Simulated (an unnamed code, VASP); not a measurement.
## One calculation of MgBr2, two programs

File POSCAR:

```
MgBr2
1.0
    4.0168726599      0.0000000000      0.0000000000
   -2.0084363300      3.4787137673      0.0000000000
    0.0000000000      0.0000000000      6.2693382137
Mg Br
1 2
Direct
    0.0000000000      0.0000000000      0.0000000000
    0.3333333333      0.6666666667      0.2294864388
    0.6666666667      0.3333333333      0.7705135612
```

File INCAR.step1:

```
SYSTEM = MgBr2
PREC     = Accurate       ! precision mode
ENCUT    = 520            ! plane-wave cutoff, eV
EDIFF    = 1E-5           ! SCF threshold, eV
ISMEAR   = 0              ! smearing method
SIGMA    = 0.01           ! smearing width, eV
LREAL    = .False.        ! projectors in reciprocal space
LASPH    = .True.         ! aspherical terms in the spheres
NELM     = 100            ! most SCF steps
ALGO     = Normal         ! electronic algorithm
ISIF     = 2              ! what is computed and relaxed
LWAVE    = .True.         ! write WAVECAR
LCHARG   = .False.        ! write CHGCAR
GGA      = PE             ! functional
NBANDS   = 15             ! bands
```

File INCAR.step2:

```
SYSTEM = MgBr2
PREC     = Accurate       ! precision mode
ENCUT    = 520            ! plane-wave cutoff, eV
EDIFF    = 1E-6           ! SCF threshold, eV
ISMEAR   = 0              ! smearing method
SIGMA    = 0.01           ! smearing width, eV
LREAL    = .False.        ! projectors in reciprocal space
LASPH    = .True.         ! aspherical terms in the spheres
NELM     = 100            ! most SCF steps
ALGO     = Normal         ! electronic algorithm
ISIF     = 2              ! what is computed and relaxed
LWAVE    = .False.        ! write WAVECAR
LCHARG   = .False.        ! write CHGCAR
GGA      = PE             ! functional
LHFCALC  = .True.         ! exact exchange
HFSCREEN = 0.2079         ! screening, 1/A
PRECFOCK = Normal       
ISTART   = 1            
NBANDS   = 15             ! bands
```

File KPOINTS:

```
Automatic mesh
0
Gamma
  6 6 4
  0 0 0
```

Input for the unnamed code:

```yaml
crystal:
  lattice:
    - [4.0168726599, 0.0, 0.0]
    - [-2.00843633, 3.4787137673, 0.0]
    - [0.0, 0.0, 6.2693382137]
  atoms:
    - { symbol: Mg, position: [0.0, 0.0, 0.0] }
    - { symbol: Br, position: [0.3333333333, 0.6666666667, 0.2294864388] }
    - { symbol: Br, position: [0.6666666667, 0.3333333333, 0.7705135612] }
kpoints:
  mp_grid: { grid: [6, 6, 4] }
  band_path:
    path:
      - [0.0, 0.0, 0.0]
      - [0.5, 0.0, 0.0]
      - [0.3333333333, 0.3333333333, 0.0]
      - [0.0, 0.0, 0.5]
      - [0.5, 0.0, 0.5]
      - [0.3333333333, 0.3333333333, 0.5]
    npoints: 1
hamiltonian:
  xc: hse06
scf:
  occupations: { method: fixed }
  n_extra_bands: 4
output:
  forces: true
  stress: true
  eigenvalues: true
```

Change from the starting cell: biaxial xy strain +5.0%.

Alike in both runs: task single point; functional HSE06; k mesh 6 × 6 × 4; no spin polarisation.

|  | VASP | unnamed code |
| --- | --- | --- |
| version | VASP 6.6.1 | unnamed code |
| potentials or method | VASP PAW PBE potentials, release 64 (Mg, Br) | plane waves, PAW |
| plane-wave cutoff (eV) | 520 | 420 |
| occupations | gaussian, width 0.01 eV | fixed |
| valence electrons in the cell | 16 | 24 |

|  | VASP | unnamed code | unnamed code less VASP |
| --- | --- | --- | --- |
| gap on the k mesh at the Fermi level (eV) | 4.98 | 5.01 | +0.033 |
| pressure (GPa) | -1.8 | -1.6 | +0.15 |
| traceless stress, the component that is largest in VASP (GPa) | 1.86 | 1.83 | -0.024 |
| rms of the force components (eV/Å) | 0.050 | 0.040 | -0.0095 |

Atom by atom the forces differ by 0.010 eV/Å (rms over components). VASP's potentials hold 16 valence electrons a cell and the unnamed code's 24, so a difference there can come from the potentials and not from the codes. The unnamed code's warnings: stress exchange threshold loose, stress scf threshold loose.

How long it took:

|  | unnamed code | VASP |
| --- | --- | --- |
| wall time | 37 s | not given |
| run on | 4 threads | 1 core |
| processor | Arm Neoverse V1 | AMD EPYC 7R13 (Zen 3) |
| launch command | `dft run input.yaml --threads 4 --pin off --max-ram 3686MiB --backend cpu --events-out ev --progress --plain --runs-dir out` | `mpirun -np 1 vasp_std > vasp.out` |

Each time is that of a single run on a host shared with other jobs, which can slow it. A run may also have computed things that aren't shown. The unnamed code was a development build. These times show the scale of the cost.
